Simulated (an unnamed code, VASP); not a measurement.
# One calculation of B, two programs

POSCAR

```
B
1.0
    2.4494057263      1.4141650555      4.1712016533
   -2.4494057263      1.4141650555      4.1712016533
    0.0000000000     -2.8283301109      4.1712016533
B
12
Direct
    0.0098644462      0.6544314414      0.0098644462
    0.0098644462      0.0098644462      0.6544314414
    0.6544314414      0.0098644462      0.0098644462
    0.3455685586      0.9901355538      0.9901355538
    0.9901355538      0.3455685586      0.9901355538
    0.9901355538      0.9901355538      0.3455685586
    0.2204984653      0.6317585049      0.2204984653
    0.2204984653      0.2204984653      0.6317585049
    0.6317585049      0.2204984653      0.2204984653
    0.3682414951      0.7795015347      0.7795015347
    0.7795015347      0.3682414951      0.7795015347
    0.7795015347      0.7795015347      0.3682414951
```

Contents of INCAR.step1:

```
ALGO = Normal
EDIFF = 1E-5
ENCUT = 520
GGA = PE
ISIF = 2
ISMEAR = 0
KPAR = 4
LASPH = True
LCHARG = False
LREAL = False
LWAVE = True
NBANDS = 30
NELM = 60
PREC = Accurate
SIGMA = 0.01
```

File INCAR.step2:

```
AEXX = 0.25
ALGO = Normal
EDIFF = 1E-6
ENCUT = 520
GGA = PE
ISIF = 2
ISMEAR = 0
ISTART = 1
KPAR = 4
LASPH = True
LCHARG = False
LHFCALC = True
LREAL = False
LWAVE = False
NBANDS = 30
NELM = 60
PREC = Accurate
PRECFOCK = Fast
SIGMA = 0.01
```

Contents of KPOINTS:

```
k-points
0
Gamma
  4 4 4
```

Input for the unnamed code:

```yaml
crystal:
  lattice:
    - [2.4494057263, 1.4141650555, 4.1712016533]
    - [-2.4494057263, 1.4141650555, 4.1712016533]
    - [0.0, -2.8283301109, 4.1712016533]
  atoms:
    - { symbol: B, position: [0.0098644462, 0.6544314414, 0.0098644462] }
    - { symbol: B, position: [0.0098644462, 0.0098644462, 0.6544314414] }
    - { symbol: B, position: [0.6544314414, 0.0098644462, 0.0098644462] }
    - { symbol: B, position: [0.3455685586, 0.9901355538, 0.9901355538] }
    - { symbol: B, position: [0.9901355538, 0.3455685586, 0.9901355538] }
    - { symbol: B, position: [0.9901355538, 0.9901355538, 0.3455685586] }
    - { symbol: B, position: [0.2204984653, 0.6317585049, 0.2204984653] }
    - { symbol: B, position: [0.2204984653, 0.2204984653, 0.6317585049] }
    - { symbol: B, position: [0.6317585049, 0.2204984653, 0.2204984653] }
    - { symbol: B, position: [0.3682414951, 0.7795015347, 0.7795015347] }
    - { symbol: B, position: [0.7795015347, 0.3682414951, 0.7795015347] }
    - { symbol: B, position: [0.7795015347, 0.7795015347, 0.3682414951] }
kpoints:
  mp_grid: { grid: [4, 4, 4] }
  band_path:
    path:
      - [0.0, 0.0, 0.0]
      - [0.5, 0.5, 0.5]
      - [0.7567054954, 0.2432945046, 0.5]
      - [0.5, -0.2432945046, 0.2432945046]
      - [0.5, 0.0, 0.0]
      - [0.3716472523, -0.3716472523, 0.0]
      - [0.6283527477, 0.0, 0.3716472523]
      - [0.5, 0.0, 0.5]
      - [0.260417, -0.317708, -0.317708]
      - [0.1, 0.1, 0.1]
    npoints: 1
hamiltonian:
  xc: pbe0
scf:
  occupations: { method: fixed }
  n_extra_bands: 7
output:
  forces: true
  stress: true
  eigenvalues: true
  write_density: true
  write_potential: true
  elf: true
  volumetric_format: npy
```

Alike in both runs: task single point; functional PBE0; k mesh 4 × 4 × 4; no spin polarisation.

|  | VASP | unnamed code |
| --- | --- | --- |
| version | VASP 6.6.1 | unnamed code |
| potentials or method | VASP PAW PBE potentials, release 64 (B) | plane waves, PAW |
| plane-wave cutoff (eV) | 520 | 420 |
| occupations | gaussian, width 0.01 eV | fixed |
| valence electrons in the cell | 36 | 36 |

```csv
,VASP,unnamed code,unnamed code less VASP
gap on the k mesh at the Fermi level (eV),2.80,2.77,-0.026
pressure (GPa),-2.3,-2.3,-0.03
"traceless stress, the component that is largest in VASP (GPa)",0.65,0.68,+0.032
rms of the force components (eV/Å),0.022,0.028,+0.0064
```

Atom by atom the forces differ by 0.011 eV/Å (rms over components). The unnamed code's warnings: stress exchange threshold loose, stress scf threshold loose.

Cost of the runs:

- unnamed code: 23 s of wall time on 1 NVIDIA H100 GPU, with 2 threads of an AMD EPYC 7R13 (Zen 3).

Each time is that of a single run on a host shared with other jobs, which can slow it. A run may also have computed things that aren't shown. The unnamed code was a development build. These times show the scale of the cost.
